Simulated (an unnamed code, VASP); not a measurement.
**Two plane-wave programs on B5Pt**

```xyz
6
Lattice="5.0538 0.0000 0.0000 -2.5269 4.3768 0.0000 0.0000 0.0000 2.3886" Properties=species:S:1:pos:R:3 pbc="T T T"
B     2.5269    1.4589    1.1943
B     1.9003    0.0000    0.0000
B     1.5768    2.7310    0.0000
B    -0.9502    1.6457    0.0000
B     0.0000    2.9178    1.1943
Pt    0.0000    0.0000    1.1943
```

Change from the starting cell: species swapped into the Mg5Cu type (P-62m, No. 189).

Alike in both runs: functional PBE; k mesh 6 × 6 × 4; occupations gaussian, width 0.1 eV; no spin polarisation.

The unnamed code relaxed the structure, and its values are those at the end. VASP's run is a single point on that final structure, the one shown.

|  | VASP | unnamed code |
| --- | --- | --- |
| version | VASP 6.6.1 | unnamed code |
| potentials or method | VASP PAW PBE potentials, release 64 (B, Pt_sv_GW) | scalar-relativistic, plane waves, PAW |
| plane-wave cutoff (eV) | 570 | 420 |
| valence electrons in the cell | 33 | 33 |

```tsv
	VASP	unnamed code	unnamed code less VASP
gap on the k mesh at the Fermi level (eV)	none	none	-
pressure (GPa)	-0.5	0.0	+0.47
rms of the force components (eV/Å)	0.008	0.005	-0.0036
```

A gap of «none» marks a metal or a gap that the smearing closes.

The k mesh is coarse, so the values compare programs but aren't converged. Spin-orbit coupling is off throughout.

Time and hardware:

|  | unnamed code | VASP |
| --- | --- | --- |
| wall time | 75 s | not given |
| run on | 1 thread | 1 core |
| processor | Arm Neoverse V2 | Intel Xeon Platinum 8259CL (Skylake/Cascade Lake) |
| launch command | `dft run input.yaml --threads 1 --pin off --max-ram 2560MiB --backend cpu --events-out ev --progress --plain --runs-dir out` | `mpirun -np 1 vasp_std > vasp.out` |

Each run was timed once on a host shared with other jobs, which can slow it. The unnamed code's time covers its whole relaxation, of 25 steps. The unnamed code was a development build. These times show the scale of the cost.
